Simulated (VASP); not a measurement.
Crystal: BaS.

```xyz
2
Lattice="0.0000 3.2136 3.2136 3.2136 0.0000 3.2136 3.2136 3.2136 0.0000" Properties=species:S:1:pos:R:3 pbc="T T T"
Ba    3.2136    3.2136    3.2136
S     0.0000    0.0000    0.0000
```

Base run:

```yaml
Program: VASP 6.6.1
Functional: PBEsol
Potentials_or_basis: VASP PAW PBE potentials, release 64 (Ba_sv, S)
Cutoff: 500 eV
k_mesh: 8 × 8 × 8
Occupations: gaussian, width 0.02 eV
Spin: no spin polarisation
```

Its results: band gap on the k mesh 2.01 eV (least direct gap 2.16 eV); pressure -1.3 GPa.

**Question.** The run is repeated on the same cell with these changes: functional from PBEsol to r2SCAN; cutoff from 500 eV to 550 eV. What comes out?

**Answer.** Band gap on the k mesh 2.49 eV (least direct gap 2.64 eV); pressure 0.5 GPa.

Caveats: the PAW data sets were made with another functional, which shifts forces and pressure a little; spin-orbit coupling is left out, which moves the levels of the heavy elements.

A k mesh can miss the band edges.

Wall-clock times with 2 atoms in the input: PBEsol single point, 15 s; r2SCAN single point, 69 s. They ran on one MPI rank of Intel Xeon Platinum 8488C (Sapphire Rapids). Launch command: `mpirun -np 1 vasp_std > vasp.out`. This isn't a like-for-like benchmark. The hosts were shared with other jobs, which can slow a run.
